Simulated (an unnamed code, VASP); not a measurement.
RuIF in VASP and in the unnamed code

POSCAR

```
RuIF
1.0
    3.7203879223      0.0000000000      0.0000000000
   -1.8601939611      3.2219504527      0.0000000000
    0.0000000000      0.0000000000     29.5767947488
Ru F I
1 1 1
Direct
    0.0000000000      0.0000000000      0.3083604513
    0.3333333333      0.6666666667      0.3408877007
    0.6666666667      0.3333333333      0.2636296709
```

Contents of INCAR.step1:

```
PREC     = Accurate       # precision mode
ENCUT    = 520            # plane-wave cutoff, eV
ISMEAR   = 0              # smearing method
SIGMA    = 0.01           # smearing width, eV
LREAL    = F              # projectors in reciprocal space
LASPH    = T              # aspherical terms in the spheres
NELM     = 60             # most SCF steps
LDIPOL   = T            
IDIPOL   = 3            
DIPOL    = 0.5 0.5 0.304
NBANDS   = 21             # bands
GGA      = PE             # functional
ALGO     = Normal         # electronic algorithm
EDIFF    = 1E-4           # SCF threshold, eV
LWAVE    = T              # write WAVECAR
LCHARG   = F              # write CHGCAR
```

INCAR.step2

```
PREC     = Accurate       # precision mode
ENCUT    = 520            # plane-wave cutoff, eV
EDIFF    = 1E-6           # SCF threshold, eV
ISMEAR   = 0              # smearing method
SIGMA    = 0.01           # smearing width, eV
LREAL    = F              # projectors in reciprocal space
LASPH    = T              # aspherical terms in the spheres
NELM     = 60             # most SCF steps
ALGO     = Normal         # electronic algorithm
ISIF     = 2              # what is computed and relaxed
LWAVE    = F              # write WAVECAR
LCHARG   = F              # write CHGCAR
LDIPOL   = T            
IDIPOL   = 3            
DIPOL    = 0.5 0.5 0.304
METAGGA  = R2SCAN         # meta-GGA
LMIXTAU  = T            
NBANDS   = 21             # bands
ISTART   = 1
```

Contents of KPOINTS:

```
Automatic mesh
0
Gamma
  12 12 1
```

Input for the unnamed code:

```yaml
crystal:
  lattice:
    - [3.7203879223, 0.0, 0.0]
    - [-1.8601939611, 3.2219504527, 0.0]
    - [0.0, 0.0, 29.5767947488]
  atoms:
    - { symbol: Ru, position: [0.0, 0.0, 0.3083604513] }
    - { symbol: F, position: [0.3333333333, 0.6666666667, 0.3408877007] }
    - { symbol: I, position: [0.6666666667, 0.3333333333, 0.2636296709] }
  periodic: [true, true, false]
kpoints:
  mp_grid: { grid: [12, 12, 1] }
  band_path:
    path:
      - [0.0, 0.0, 0.0]
      - [0.5, 0.0, 0.0]
      - [0.3333333333, 0.3333333333, 0.0]
      - [0.3666666667, 0.2666666667, 0.0]
    npoints: 1
hamiltonian:
  xc: r2scan
scf:
  occupations: { method: fixed }
  n_extra_bands: 4
output:
  forces: true
  stress: true
  eigenvalues: true
```

Alike in both runs: task single point; functional r2SCAN; k mesh 12 × 12 × 1; no spin polarisation.

|  | VASP | unnamed code |
| --- | --- | --- |
| version | VASP 6.6.1 | unnamed code |
| potentials or method | VASP PAW PBE potentials, release 64 (Ru_pv, F, I) | plane waves, PAW |
| plane-wave cutoff (eV) | 520 | 500 |
| occupations | gaussian, width 0.01 eV | fixed |
| valence electrons in the cell | 28 | 40 |

The unnamed code gave:

```
gap on the k mesh at the Fermi level (eV) : 1.34
rms of the force components (eV/Å)        : 0.002
```

What did VASP give for the same quantities?

gap on the k mesh at the Fermi level (eV): 1.33; rms of the force components (eV/Å): 0.015.

VASP's potentials were made for PBE, not for r2SCAN. Atom by atom the forces differ by 0.016 eV/Å (rms over components). VASP's potentials hold 28 valence electrons a cell and the unnamed code's 40, so a difference there can come from the potentials and not from the codes.

Neither program's run includes spin-orbit coupling.

How long it took:

- unnamed code: 22 s of wall time on 2 threads of an Arm Neoverse V2, started by `dft run input.yaml --threads 2 --pin off --max-ram 2764MiB --backend cpu --events-out ev --progress --plain --runs-dir out`.

Each run was timed once on a host shared with other jobs, which can slow it. A run may also have computed things that aren't shown. The unnamed code was a development build. These times show the scale of the cost.
